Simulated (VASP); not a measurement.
# HfSi3O8 (Pmm2) in VASP: a series of runs, part 2 of 2

VASP 6.6.1.

### Step 3. Single point, PBE

This run uses another cell than the first one, of 9.72 Å³/atom.

Input file INCAR:

```
ALGO = Normal
EDIFF = 1E-6
ENCUT = 520
GGA = PE
ISIF = 2
ISMEAR = -1
LASPH = True
LCHARG = True
LELF = True
LREAL = False
LVHAR = True
LWAVE = False
NBANDS = 47
NELM = 60
PREC = Accurate
SIGMA = 0.02
```

Input file KPOINTS:

```
k-points
0
Gamma
  8 4 4
```

Input file POSCAR:

```
HfSi3O8
1.0
    3.4443547281      0.0000000000      0.0000000000
    0.0000000000      5.8149939820      0.0000000000
    0.0000000000      0.0000000000      5.8223231925
Si O Hf
3 8 1
Direct
    0.5000000000      0.0000000000      0.5726417265
    0.0000000000      0.7522049473     -0.0568846915
    0.0000000000      0.2477950527     -0.0568846915
    0.5000000000      0.7909183911      0.3861442451
    0.0000000000      0.0000000000      0.0833717753
    0.0000000000      0.0000000000      0.6618062596
    0.5000000000      0.7626621065      0.8441348258
    0.5000000000      0.2090816089      0.3861442451
    0.0000000000      0.5000000000      0.1040660737
    0.0000000000      0.5000000000      0.7008965991
    0.5000000000      0.2373378935      0.8441348258
    0.5000000000      0.5000000000      0.5304288070
```

Potentials or basis: VASP PAW PBE potentials, release 64 (Si, O, Hf_pv).

Launch:

```
> cat potpaw_PBE.64/Si/POTCAR potpaw_PBE.64/O/POTCAR potpaw_PBE.64/Hf_pv/POTCAR > POTCAR
> mpirun -np 1 vasp_std > vasp.out
```

OUTCAR:

```text
EDIFF = 1E-6
   ENCUT = 520
   GGA = PE
   ISIF = 2
   ISMEAR = -1
   LASPH = True
   LREAL = False
   NELM = 60
   PREC = Accurate

 ion  position               nearest neighbor table
   1  0.500  0.000  0.573-   4 1.63   8 1.63   6 1.80   6 1.80  11 2.10   7 2.10  12 2.92  12 2.92
                             2 3.11   2 3.11   3 3.11   3 3.11
   2  0.000  0.752  0.943-   5 1.66   9 1.74   7 1.82   7 1.82  10 2.03   6 2.18   3 2.88   3 2.93
                             1 3.11   1 3.11  12 3.30  12 3.30
   3  0.000  0.248  0.943-   5 1.66   9 1.74  11 1.82  11 1.82  10 2.03   6 2.18   2 2.88   2 2.93
                             1 3.11   1 3.11  12 3.30  12 3.30
   4  0.500  0.791  0.386-   1 1.63  12 1.89
   5  0.000  0.000  0.083-   2 1.66   3 1.66
   6  0.000  0.000  0.662-   1 1.80   1 1.80   3 2.18   2 2.18
   7  0.500  0.763  0.844-   2 1.82   2 1.82   1 2.10  12 2.38
   8  0.500  0.209  0.386-   1 1.63  12 1.89
   9  0.000  0.500  0.104-   2 1.74   3 1.74
  10  0.000  0.500  0.701-  12 1.99  12 1.99   2 2.03   3 2.03
  11  0.500  0.237  0.844-   3 1.82   3 1.82   1 2.10  12 2.38
  12  0.500  0.500  0.530-   4 1.89   8 1.89  10 1.99  10 1.99  11 2.38   7 2.38   1 2.92   1 2.92
                             3 3.30   2 3.30   3 3.30   2 3.30

  LATTYP: Found a simple orthorhombic cell.
 ALAT       =     3.4443547281
 B/A-ratio  =     1.6882680331
 C/A-ratio  =     1.6903959238

  Lattice vectors:

 A1 = (   3.4443547281,   0.0000000000,   0.0000000000)
 A2 = (   0.0000000000,   5.8149939820,   0.0000000000)
 A3 = (   0.0000000000,   0.0000000000,   5.8223231925)

Analysis of symmetry for initial positions (statically):
=====================================================================
 Subroutine PRICEL returns:
 Original cell was already a primitive cell.

 Routine SETGRP: Setting up the symmetry group for a
 simple orthorhombic supercell.

 Subroutine GETGRP returns: Found  4 space group operations
 (whereof  4 operations were pure point group operations)
[... 166 lines left out ...]
   LRPA    =     F    only Hartree local field effects (RPA)
 non-spin polarized calculation
  energy-cutoff  :      520.00
  volume of cell :      116.61
 maximum number of plane-waves:      3173
 NGX is ok and might be reduce to    28
   NGX = 13   NGY = 21   NGZ = 21

 number of electron      69.9999961 magnetization

 Free energy of the ion-electron system (eV)
  ---------------------------------------------------
  ext. energy  EPLUGINS =         0.00000000
  ---------------------------------------------------
  free energy    TOTEN  =       -96.03830343 eV

  energy without entropy =      -96.03830343  energy(sigma->0) =      -96.03830343

 E-fermi :   5.2467     XC(G=0): -11.3153

 val. band max:        4.7638201167   @ k =   0.3750   0.0000   0.5000
 cond. band min:       8.6636777857   @ k =   0.0000   0.0000   0.0000
 fundamental gap:      3.8998576690
 Fermi energy:         5.2467137928

 k-point     1 :       0.0000    0.0000    0.0000
  band No.  band energies     occupation
      1     -24.3939      2.00000
      2     -24.3336      2.00000
      3     -24.1620      2.00000
      4     -15.9271      2.00000
      5     -14.0699      2.00000
      6     -13.7751      2.00000
[... 1189 lines left out ...]
     46      15.3854      0.00000
     47      15.7917      0.00000

 [... further k-points ...]

------------------------ aborting loop because EDIFF is reached ----------------------------------------

  FORCE on cell =-STRESS in cart. coord.  units (eV):
  Direction    XX          YY          ZZ          XY          YZ          ZX
  --------------------------------------------------------------------------------------
  -------------------------------------------------------------------------------------
  Total        5.0869943      5.5606421      4.5405706      0.0000000      0.0000000      0.0000000
  in kB       69.8905372     76.3980150     62.3831875      0.0000000      0.0000000      0.0000000
  external PRESSURE =      69.5572465 kB  Pullay stress =       0.0000000 kB

 VOLUME and BASIS-vectors are now :
 -----------------------------------------------------------------------------
  energy-cutoff  :      520.00
  volume of cell :      116.61
      direct lattice vectors                 reciprocal lattice vectors
     3.444354728  0.000000000  0.000000000     0.290330143  0.000000000  0.000000000
     0.000000000  5.814993982  0.000000000     0.000000000  0.171969224  0.000000000
     0.000000000  0.000000000  5.822323192     0.000000000  0.000000000  0.171752747

 POSITION                                       TOTAL-FORCE (eV/Angst)
 -----------------------------------------------------------------------------------
      1.72218      0.00000      3.33411         0.000000      0.000000      0.354152
      0.00000      4.37407      5.49112         0.000000     -0.060114     -0.131786
      0.00000      1.44093      5.49112         0.000000      0.060114     -0.131786
      1.72218      4.59919      2.24826         0.000000     -0.187306     -0.423869
      0.00000      0.00000      0.48542         0.000000      0.000000      0.468228
      0.00000      0.00000      3.85325         0.000000      0.000000      0.038287
      1.72218      4.43488      4.91483         0.000000     -0.042300     -0.078415
      1.72218      1.21581      2.24826         0.000000      0.187306     -0.423869
      0.00000      2.90750      0.60591         0.000000      0.000000      0.372460
      0.00000      2.90750      4.08085         0.000000      0.000000     -0.085038
      1.72218      1.38012      4.91483         0.000000      0.042300     -0.078415
      1.72218      2.90750      3.08833         0.000000      0.000000      0.120050
 -----------------------------------------------------------------------------------
    total drift:                                0.000000      0.000000      0.000063

  FREE ENERGIE OF THE ION-ELECTRON SYSTEM (eV)
  ---------------------------------------------------
  free  energy   TOTEN  =       -96.0383034252 eV

  energy  without entropy=      -96.0383034252  energy(sigma->0) =      -96.03830343
```

stdout:

```text
POSCAR found type information on POSCAR SiO Hf
 POSCAR found :  3 types and      12 ions
 scaLAPACK will be used
 LDA part: xc-table for (Slater+PW92), standard interpolation
 POSCAR, INCAR and KPOINTS ok, starting setup
 FFT: planning ... GRIDC
 FFT: planning ... GRID_SOFT
 FFT: planning ... GRID
 WAVECAR not read
 entering main loop
```

It took 5.1 min on 1 thread of Intel Xeon Platinum 8259CL at 2.50GHz (Skylake/Cascade Lake), shared host; peak memory 0.36 GiB.

Results:

```yaml
Free_energy: -96.0383 eV
Pressure: 7.0 GPa
Largest_force: 0.468 eV/Å
Band_gap_on_the_k_mesh: 3.90 eV (least direct gap 4.14 eV)
```

Forces on the atoms (eV/Å):
```
Si   0.000  0.000  0.354
Si   0.000 -0.060 -0.132
Si   0.000  0.060 -0.132
O    0.000 -0.187 -0.424
O    0.000  0.000  0.468
O    0.000  0.000  0.038
O    0.000 -0.042 -0.078
O    0.000  0.187 -0.424
O    0.000  0.000  0.372
O    0.000  0.000 -0.085
O    0.000  0.042 -0.078
Hf   0.000  0.000  0.120
```

Caveat: the cell stands under pressure; spin-orbit coupling is left out, which moves the levels of the heavy elements. A k mesh can miss the band edges.

### Step 4. Single point, r2SCAN

This run uses another cell than the first one, of 9.72 Å³/atom.

POSCAR is that of step 3.

Input file INCAR.step1:

```
SYSTEM = HfSi3O8
PREC = Accurate
ENCUT = 520
ISMEAR = -1
SIGMA = 0.02
LREAL = .FALSE.
LASPH = .TRUE.
NELM = 100
NBANDS = 47
GGA = PE
ALGO = Normal
EDIFF = 1E-4
LWAVE = .TRUE.
LCHARG = .FALSE.
```

Input file INCAR.step2:

```
SYSTEM = HfSi3O8
PREC = Accurate
ENCUT = 520
EDIFF = 1E-7
ISMEAR = -1
SIGMA = 0.02
LREAL = .FALSE.
LASPH = .TRUE.
NELM = 100
ALGO = Normal
ISIF = 2
LWAVE = .FALSE.
LCHARG = .FALSE.
METAGGA = R2SCAN
LMIXTAU = .TRUE.
NBANDS = 47
ISTART = 1
```

Input file KPOINTS:

```
Automatic mesh
0
G
  6 4 4
  0 0 0
```

Launch:

```
> cat potpaw_PBE.64/Si/POTCAR potpaw_PBE.64/O/POTCAR potpaw_PBE.64/Hf_pv/POTCAR > POTCAR
> cp INCAR.step1 INCAR
> mpirun -np 1 vasp_std > vasp.out
> cp INCAR.step2 INCAR
> mpirun -np 1 vasp_std > vasp.out
```

Run time: 15 min. Hardware: 1 thread of Intel Xeon Platinum 8259CL at 2.50GHz (Skylake/Cascade Lake), shared host; peak memory 0.35 GiB.

Results (log left out):

* Free energy: -152.5083 eV
* Pressure: -0.5 GPa
* Largest force: 0.223 eV/Å
* Band gap on the k mesh: 4.64 eV (least direct gap 4.92 eV)

Forces in eV/Å, atoms in the order of the input:
```
Si   0.000  0.000  0.051
Si   0.000 -0.035  0.021
Si   0.000  0.035  0.021
O    0.000 -0.221  0.030
O    0.000  0.000  0.025
O    0.000  0.000  0.024
O    0.000 -0.035 -0.078
O    0.000  0.221  0.030
O    0.000  0.000  0.026
O    0.000  0.000 -0.148
O    0.000  0.035 -0.078
Hf   0.000  0.000  0.076
```

Stress tensor (GPa, compression positive):
```
-0.49  0.00  0.00
 0.00 -0.16  0.00
 0.00  0.00 -0.76
```

Levels at points of the mesh, in eV from the valence-band top:
```csv
k point,band 32,band 33,band 34,band 35,band 36,band 37,band 38,band 39
"(0.00, 0.00, 0.00)",-0.66,-0.52,-0.31,-0.28,4.64,5.41,6.49,6.84
"(0.50, 0.00, 0.00)",-0.96,-0.79,-0.47,-0.31,5.46,6.44,6.85,7.38
"(0.00, 0.50, 0.00)",-1.06,-0.78,-0.70,-0.11,5.94,6.68,6.82,6.93
"(0.50, 0.50, 0.00)",-1.04,-0.93,-0.78,-0.28,5.65,6.44,6.69,8.30
"(0.00, 0.00, 0.50)",-1.03,-0.66,-0.43,-0.36,5.14,6.27,6.86,6.93
"(0.50, 0.00, 0.50)",-1.10,-0.35,-0.15,-0.01,5.87,6.35,6.81,7.39
"(0.00, 0.50, 0.50)",-1.29,-0.67,-0.66,-0.65,5.90,6.66,7.02,7.18
"(0.50, 0.50, 0.50)",-0.89,-0.56,-0.24,-0.12,5.98,6.55,6.58,8.62
```

Caveat: the PAW data sets were made with another functional, which shifts forces and pressure a little; spin-orbit coupling is left out, which moves the levels of the heavy elements.

### Step 5. Overview

```csv
level,cell,k mesh,gap on the mesh (eV),pressure (GPa),largest force (eV/Å)
PBEsol,"a = 3.508, b = 5.763, c = 5.822 Å, 12 atoms, atomic positions A",6 × 4 × 4,3.81,-0.1,0.19
PBE,"a = 3.444, b = 5.815, c = 5.822 Å, 12 atoms, atomic positions B",8 × 4 × 4,3.90,7.0,0.47
r2SCAN,"a = 3.444, b = 5.815, c = 5.822 Å, 12 atoms, atomic positions B",6 × 4 × 4,4.64,-0.5,0.22
```

Alike in all rows: task single point; potentials or basis VASP PAW PBE potentials, release 64 (Si, O, Hf_pv); no spin polarisation; cutoff (eV) 520; smearing fermi-dirac 0.02 eV.

Caveats: spin-orbit coupling is left out, which moves the levels of the heavy elements; the PAW data sets were made with another functional, which shifts forces and pressure a little (at least some runs); the cell stands under pressure (at least some runs).

Total energies depend on the potentials used, so only differences within one code and one set of settings carry meaning.
